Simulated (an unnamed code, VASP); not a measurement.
## Two plane-wave programs on PN

File INCAR:

```
  PREC = Accurate
  ENCUT = 600
  EDIFF = 1E-7
  ISMEAR = 0
  SIGMA = 0.1
  LREAL = False
  LASPH = True
  NELM = 100
  ALGO = Normal
  ISIF = 3
  LWAVE = False
  LCHARG = False
  GGA = PE
  IBRION = 2
  NSW = 90
  EDIFFG = -0.04
```

KPOINTS

```
regular mesh
0
Gamma
  6 6 6
```

File POSCAR:

```
PN
1.0
   -3.1698524200      3.1698524200      1.8700809400
    3.1698524200     -3.1698524200      1.8700809400
    3.1698524200      3.1698524200     -1.8700809400
P N
4 4
Direct
    0.6415729900      0.6415729900      0.2831459900
    0.3584270100      0.3584270100      0.7168540100
    0.3915729900      0.6084270100      0.5000000000
    0.1084270100      0.8915729900      0.5000000000
    0.7841337900      0.7841337900      0.0000000000
    0.5341337900      0.0341337900      0.5000000000
    0.2158662100      0.2158662100      0.0000000000
    0.9658662100      0.4658662100      0.5000000000
```

Input for the unnamed code:

```yaml
crystal:
  lattice:
    - [-3.16985242, 3.16985242, 1.87008094]
    - [3.16985242, -3.16985242, 1.87008094]
    - [3.16985242, 3.16985242, -1.87008094]
  atoms:
    - { symbol: P, position: [0.64157299, 0.64157299, 0.28314599] }
    - { symbol: P, position: [0.35842701, 0.35842701, 0.71685401] }
    - { symbol: P, position: [0.39157299, 0.60842701, 0.5] }
    - { symbol: P, position: [0.10842701, 0.89157299, 0.5] }
    - { symbol: "N", position: [0.78413379, 0.78413379, 0.0] }
    - { symbol: "N", position: [0.53413379, 0.03413379, 0.5] }
    - { symbol: "N", position: [0.21586621, 0.21586621, 0.0] }
    - { symbol: "N", position: [0.96586621, 0.46586621, 0.5] }
basis:
  ecutwfc: 420
kpoints:
  mp_grid: { grid: [6, 6, 6] }
hamiltonian:
  xc: pbe
scf:
  occupations: { method: gaussian, width: 0.1 }
  lower_state_search: "off"
output:
  forces: true
  stress: true
  eigenvalues: true
relax:
  adjacent_minimum: "off"
  f_tol: 0.04
  max_steps: 70
  cell: { stress_tol: 0.4 }
```

Alike in both runs: task relaxation of cell and atoms; functional PBE; k mesh 6 × 6 × 6; occupations gaussian, width 0.1 eV; no spin polarisation.

|  | VASP | unnamed code |
| --- | --- | --- |
| version | VASP 6.6.1 | unnamed code |
| potentials or method | VASP PAW PBE potentials, release 64 (P, N), cutoff 600 eV | scalar-relativistic, plane waves, PAW |
| valence electrons in the cell | 40 | 40 |

VASP gave:

| Quantity | Value |
| --- | --- |
| gap on the k mesh at the Fermi level, each at its own relaxed structure (eV) | none |
| relaxed volume (Å³/atom) | 15.00 |
| relaxed cell length with the largest relative difference (Å) | 6.068 |

Q: Which values does the unnamed code return?

A: gap on the k mesh at the Fermi level, each at its own relaxed structure (eV): none; relaxed volume (Å³/atom): 16.76; relaxed cell length with the largest relative difference (Å): 6.396.

A gap of «none» marks a metal or a gap that the smearing closes. One of these differences is far larger than is usual between the two programs; its cause wasn't traced.

Noted on VASP's run: the volume moved by over 15 %.

Cost of the runs:

- unnamed code: 176 s of wall time on 1 thread of an Arm Neoverse V1, started by `dft run input.yaml --threads 1 --pin off --max-ram 2560MiB --backend cpu --events-out ev --progress --plain --runs-dir out`.

Each time is that of a single run on a host shared with other jobs, which can slow it. The unnamed code's time covers its whole relaxation, of 19 steps. The unnamed code was a development build. These times show the scale of the cost.
